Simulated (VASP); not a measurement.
# SnO2 in VASP: relaxation of cell and atoms with LDA

Aim: the relaxation of cell and atoms of SnO2 with LDA.

All numbers are computed with VASP 6.6.1; they aren't measurements. Logs are shortened: lines on timing, memory, paths and dates and some standing lists are left out, and cuts for length are marked.

### 1 The cell of the first run

The cell holds a slab with vacuum, 3 atoms: a = 3.227 Å, b = 3.227 Å, c = 28.534 Å, α = 90.00°, β = 90.00°, γ = 120.00°.

### 2 Relaxation of cell and atoms, LDA

Contents of INCAR:

```
PREC = Accurate
ENCUT = 800
EDIFF = 1E-7
ISMEAR = -1
SIGMA = 0.02
LREAL = False
LASPH = True
NELM = 300
ALGO = Normal
ISIF = 3
LWAVE = False
LCHARG = False
LDIPOL = True
IDIPOL = 3
DIPOL = 0.5 0.5 0.315
IBRION = 2
NSW = 80
EDIFFG = -0.005
GGA_COMPAT = False
NELMIN = 4
NELMDL = -8
AMIX = 0.1
BMIX = 1E-4
AMIX_MAG = 0.4
BMIX_MAG = 1E-4
KPAR = 4
```

Contents of KPOINTS:

```
Automatic mesh
0
Gamma
  12 12 1
```

Contents of POSCAR:

```
SnO2
1.0
    3.2271853937      0.0000000000      0.0000000000
   -1.6135926968      2.7948245336      0.0000000000
    0.0000000000      0.0000000000     28.5336526072
Sn O
1 2
Direct
    0.0000000000      0.0000000000      0.3154170314
    0.3333333333      0.6666666667      0.3508875751
    0.6666666667      0.3333333333      0.2799464876
```

Potentials or basis: VASP PAW LDA potentials, release 64 (Sn_d, O).

Run with:

```sh
$ cat potpaw_LDA.64/Sn_d/POTCAR potpaw_LDA.64/O/POTCAR > POTCAR
$ mpirun -np 4 vasp_std > vasp.out
```

OUTCAR:

```text
PREC = Accurate
   ENCUT = 800
   EDIFF = 1E-7
   ISMEAR = -1
   LREAL = False
   LASPH = True
   NELM = 300
   ISIF = 3
   IBRION = 2
   NSW = 80
   EDIFFG = -0.005
   NELMIN = 4
   NELMDL = -8
   AMIX = 0.1
   AMIX_MAG = 0.4

 ion  position               nearest neighbor table
   1  0.000  0.000  0.315-   2 2.12   2 2.12   2 2.12   3 2.12   3 2.12   3 2.12
   2  0.333  0.667  0.351-   1 2.12   1 2.12   1 2.12
   3  0.667  0.333  0.280-   1 2.12   1 2.12   1 2.12

  LATTYP: Found a hexagonal cell.
 ALAT       =     3.2271853937
 C/A-ratio  =     8.8416527488

  Lattice vectors:

 A1 = (   3.2271853937,   0.0000000000,   0.0000000000)
 A2 = (  -1.6135926968,   2.7948245336,   0.0000000000)
 A3 = (   0.0000000000,   0.0000000000,  28.5336526072)

Analysis of symmetry for initial positions (statically):
=====================================================================
 Subroutine PRICEL returns:
 Original cell was already a primitive cell.

 Routine SETGRP: Setting up the symmetry group for a
 hexagonal supercell.

 Subroutine GETGRP returns: Found 12 space group operations
 (whereof  6 operations were pure point group operations)
 out of a pool of 24 trial point group operations.

The static configuration has the point symmetry C_3v.
 The point group associated with its full space group is D_3d.

Analysis of symmetry for dynamics (positions and initial velocities):
=====================================================================
 Subroutine PRICEL returns:
 Original cell was already a primitive cell.

 Routine SETGRP: Setting up the symmetry group for a
 hexagonal supercell.

 Subroutine GETGRP returns: Found 12 space group operations
 (whereof  6 operations were pure point group operations)
 out of a pool of 24 trial point group operations.

The dynamic configuration has the point symmetry C_3v.
 The point group associated with its full space group is D_3d.

 Subroutine INISYM returns: Found 12 space group operations
 (whereof  6 operations are pure point group operations),
 and found     1 'primitive' translations

----------------------------------------------------------------------------------------

                                     Primitive cell

  volume of cell :     257.3569

  direct lattice vectors                    reciprocal lattice vectors
     3.227185394  0.000000000  0.000000000     0.309867540  0.178902108  0.000000000
    -1.613592697  2.794824534  0.000000000     0.000000000  0.357804216  0.000000000
     0.000000000  0.000000000 28.533652607     0.000000000  0.000000000  0.035046337

  length of vectors
     3.227185394  3.227185394 28.533652607     0.357804216  0.357804216  0.035046337

  position of ions in fractional coordinates (direct lattice)
     0.000000000  0.000000000  0.315417031
     0.333333333  0.666666667  0.350887575
     0.666666667  0.333333333  0.279946488

  ion indices of the primitive-cell ions
   primitive index   ion index
                 1           1
                 2           2
                 3           3

----------------------------------------------------------------------------------------

 KPOINTS: Automatic mesh

Automatic generation of k-mesh.
 Grid dimensions read from file:
 generate k-points for:   12   12    1

 Generating k-lattice:

  Cartesian coordinates                     Fractional coordinates (reciprocal lattice)
     0.025822295  0.014908509  0.000000000     0.083333333  0.000000000  0.000000000
     0.000000000  0.029817018  0.000000000     0.000000000  0.083333333  0.000000000
     0.000000000  0.000000000  0.035046337     0.000000000  0.000000000  1.000000000

  Length of vectors
     0.029817018  0.029817018  0.035046337

  Shift w.r.t. Gamma in fractional coordinates (k-lattice)
     0.000000000  0.000000000  0.000000000

 Subroutine IBZKPT returns following result:
 ===========================================

 Found     19 irreducible k-points:

 Following reciprocal coordinates:
            Coordinates               Weight
  0.000000  0.000000  0.000000      1.000000
  0.083333  0.000000  0.000000      6.000000
  0.166667  0.000000  0.000000      6.000000
  0.250000  0.000000  0.000000      6.000000
  0.333333 -0.000000  0.000000      6.000000
  0.416667 -0.000000  0.000000      6.000000
[... 11 lines left out ...]
  0.333333  0.250000  0.000000     12.000000
  0.333333  0.333333  0.000000      2.000000
   k-points           NKPTS =     19   k-points in BZ     NKDIM =     19   number of bands    NBANDS=     17
   number of dos      NEDOS =    301   number of ions     NIONS =      3
   total plane-waves  NPLWV = 243000
   dimension x,y,z NGX =    30 NGY =   30 NGZ =  270
   dimension x,y,z NGXF=    60 NGYF=   60 NGZF=  540
   ions per type =               1   2
   NGX,Y,Z   is equivalent  to a cutoff of  15.45, 15.45, 15.73 a.u.
   NGXF,Y,Z  is equivalent  to a cutoff of  30.91, 30.91, 31.46 a.u.
 SYSTEM =  unknown system
   PREC   = accura    normal or accurate (medium, high low for compatibility)
   ISTART =      0    job   : 0-new  1-cont  2-samecut
   ICHARG =      2    charge: 1-file 2-atom 10-const
   ISPIN  =      1    spin polarized calculation?
   LNONCOLLINEAR =      F non collinear calculations
   LSORBIT =      F    spin-orbit coupling
   LASPH  =      T    aspherical Exc in radial PAW
   ENCUT  =  800.0 eV  58.80 Ry    7.67 a.u.   7.44  7.44 65.80*2*pi/ulx,y,z
   NELM   =    300;   NELMIN=  4; NELMDL= -8     # of ELM steps
   EDIFF  = 0.1E-06   stopping-criterion for ELM
   LREAL  =      F    real-space projection
   EDIFFG = -.5E-02   stopping-criterion for IOM
   NSW    =     80    number of steps for IOM
   IBRION =      2    ionic relax: 0-MD 1-quasi-New 2-CG
   NFREE  =      1    steps in history (QN), initial steepest desc. (CG)
   ISIF   =      3    stress and relaxation
   ISYM   =      2    0-nonsym 1-usesym 2-fastsym
   POTIM  = 0.5000    time-step for ionic-motion
   TEBEG  =    0.0;   TEEND  =   0.0 temperature during run
   PSTRESS=    0.0 pullay stress
   NELECT =      26.0000    total number of electrons
   NUPDOWN=      -1.0000    fix difference up-down
   EMIN   =  10.00;   EMAX   =-10.00  energy-range for DOS
   EFERMI =   0.00;   METHOD = LEGACY
   ISMEAR =    -1;   SIGMA  =   0.02  broadening in eV -4-tet -1-fermi 0-gaus
   EFERMI_NEDOS =   21; number of points for ismear=-14 and -15
   IALGO  =     38    algorithm
   IMIX   =      4    mixing-type and parameters
     AMIX     =   0.10;   BMIX     =  0.00
     AMIX_MAG =   0.40;   BMIX_MAG =  0.00
  volume/ion in A,a.u.               =      85.79       578.91
  Fermi-wavevector in a.u.,A,eV,Ry     =   0.762466  1.440852  7.909814  0.581355
  Thomas-Fermi vector in A             =   1.861934
   LORBIT       =      0    0 simple, 1 ext, 2 COOP (PROOUT), +10 PAW based schemes
   GGA     = CA    functional components
   LHFCALC =     F    Hartree Fock is set to
   AEXX    =    0.0000 exact exchange contribution
   IVDW    =     0    specifies the selected vdW correction
   LEPSILON=     F    determine dielectric tensor
   LRPA    =     F    only Hartree local field effects (RPA)
 conjugate gradient relaxation of ions
 non-spin polarized calculation
  energy-cutoff  :      800.00
  volume of cell :      257.36
 maximum number of plane-waves:     13325
 NGX is ok and might be reduce to    30
   NGX = 15   NGY = 15   NGZ =131

--------------------------------------- Ionic step        1  -------------------------------------------

 number of electron      26.0000003 magnetization

 Free energy of the ion-electron system (eV)
  ---------------------------------------------------
  ext. energy  EPLUGINS =         0.00000000
  ---------------------------------------------------
  free energy    TOTEN  =       -20.36807620 eV

  energy without entropy =      -20.36807620  energy(sigma->0) =      -20.36807620

------------------------ aborting loop because EDIFF is reached ----------------------------------------

  FORCE on cell =-STRESS in cart. coord.  units (eV):
  Direction    XX          YY          ZZ          XY          YZ          ZX
  --------------------------------------------------------------------------------------
  -------------------------------------------------------------------------------------
  Total       -2.3568279     -2.3568279     -1.2418281     -0.0000000      0.0000000      0.0000000
  in kB      -14.6724492    -14.6724492     -7.7310097     -0.0000000      0.0000000      0.0000000
  external PRESSURE =     -12.3586360 kB  Pullay stress =       0.0000000 kB
[... 92 lines left out ...]
  FREE ENERGIE OF THE ION-ELECTRON SYSTEM (eV)
  ---------------------------------------------------
  free  energy   TOTEN  =       -20.4184685584 eV

  energy  without entropy=      -20.4184685584  energy(sigma->0) =      -20.41846856

 dipolmoment           0.000000      0.000000      0.000000 electrons x Angstroem

 dipolmoment          -0.000000      0.000000      0.000000 electrons x Angstroem

[... ionic steps 4 to 45 ...]

--------------------------------------- Ionic step       46  -------------------------------------------

 number of electron      25.9999994 magnetization

------------------------ aborting loop because EDIFF is reached ----------------------------------------
[... 69 lines left out ...]
--------------------------------------- Ionic step       48  -------------------------------------------

 number of electron      25.9999994 magnetization

 dipolmoment           0.000000     -0.000000     -0.000000 electrons x Angstroem

 Free energy of the ion-electron system (eV)
  ---------------------------------------------------
  ext. energy  EPLUGINS =         0.00000000
  ---------------------------------------------------
  free energy    TOTEN  =       -20.42004240 eV

  energy without entropy =      -20.42004240  energy(sigma->0) =      -20.42004240

 E-fermi :  -5.8767     XC(G=0):  -2.3105

 val. band max:       -6.4151490509   @ k =   0.2500   0.2500   0.0000
 cond. band min:      -3.5930582811   @ k =   0.0000   0.0000   0.0000
 fundamental gap:      2.8220907698
 Fermi energy:        -5.8767243049

 k-point     1 :       0.0000    0.0000    0.0000
  band No.  band energies     occupation
      1     -26.2173      2.00000
      2     -25.9289      2.00000
      3     -25.9289      2.00000
      4     -25.6735      2.00000
      5     -25.6735      2.00000
      6     -24.2023      2.00000
[... 359 lines left out ...]
      6     -21.6430      2.00000
[... 9 lines left out ...]
     16       4.1566      0.00000
     17       4.1566      0.00000

------------------------ aborting loop because EDIFF is reached ----------------------------------------

 vacuum level on the upper side and lower side of the slab       (xc-potential included)        -0.019        -0.019

  FORCE on cell =-STRESS in cart. coord.  units (eV):
  Direction    XX          YY          ZZ          XY          YZ          ZX
  --------------------------------------------------------------------------------------
  -------------------------------------------------------------------------------------
  Total        0.0057230      0.0057230     -0.0036353      0.0000000     -0.0000000      0.0000000
  in kB        0.0414347      0.0414347     -0.0263197      0.0000000     -0.0000000      0.0000000
  external PRESSURE =       0.0188499 kB  Pullay stress =       0.0000000 kB
[... 18 lines left out ...]
  FREE ENERGIE OF THE ION-ELECTRON SYSTEM (eV)
  ---------------------------------------------------
  free  energy   TOTEN  =       -20.4200423977 eV

  energy  without entropy=      -20.4200423977  energy(sigma->0) =      -20.42004240

 reached required accuracy - stopping structural energy minimisation

 vacuum level on the upper side and lower side of the slab         2.234         2.234
```

Run time: 20 min. Hardware: 4 MPI ranks of Intel Xeon Platinum 8488C (Sapphire Rapids), shared host; peak memory 0.55 GiB.

Results:

| Item | Value |
| --- | --- |
| Free energy | -20.4200 eV |
| Relaxed cell | a = 3.178 Å, b = 3.178 Å, c = 25.303 Å, α = 90.00°, β = 90.00°, γ = 120.00° |
| Space group after relaxing (to 0.1 Å) | P-3m1 (No. 164) |
| Energy gained by relaxing | 17.3 meV/atom |
| Ionic steps | 48 |
| Band gap on the k mesh | 2.82 eV (least direct gap 3.52 eV) |

The path:
```csv
step,energy change (eV),largest force (eV/Å),pressure (GPa),volume (Å³)
1,0.0000,0.5948,-1.24,257.36
3,-0.0504,0.0195,-0.03,247.47
5,-0.0504,0.0014,0.00,247.23
7,-0.0505,0.0091,-0.01,247.19
9,-0.0505,0.0014,-0.02,247.24
11,-0.0505,0.0040,-0.01,247.23
13,-0.0505,0.0027,-0.02,247.19
15,-0.0505,0.0004,-0.01,247.14
17,-0.0505,0.0067,-0.03,246.95
19,-0.0505,0.0127,-0.04,246.81
21,-0.0505,0.0127,-0.03,246.73
23,-0.0505,0.0120,-0.03,246.39
25,-0.0507,0.0108,-0.02,245.03
27,-0.0509,0.0018,0.06,239.60
29,-0.0510,0.0045,0.04,238.62
31,-0.0513,0.0249,0.02,234.67
33,-0.0516,0.0314,-0.01,228.17
35,-0.0519,0.0180,0.03,223.46
37,-0.0519,0.0303,0.04,222.46
39,-0.0519,0.0250,0.01,221.13
41,-0.0519,0.0123,-0.01,221.38
43,-0.0520,0.0099,0.00,221.35
45,-0.0520,0.0010,0.01,221.19
47,-0.0520,0.0005,-0.01,221.31
48,-0.0520,0.0008,0.00,221.30
```

Final structure:
```
CELL_PARAMETERS angstrom
3.17789 0.00000 0.00000
-1.58895 2.75213 0.00000
0.00000 0.00000 25.30262
ATOMIC_POSITIONS crystal
Sn 0.00000 0.00000 0.31542
O 0.33333 0.66667 0.35459
O 0.66667 0.33333 0.27625
```

Caveat: the relaxation moved the vacuum too, so the length across it says nothing of the material; spin-orbit coupling is left out, which moves the levels of the heavy elements.
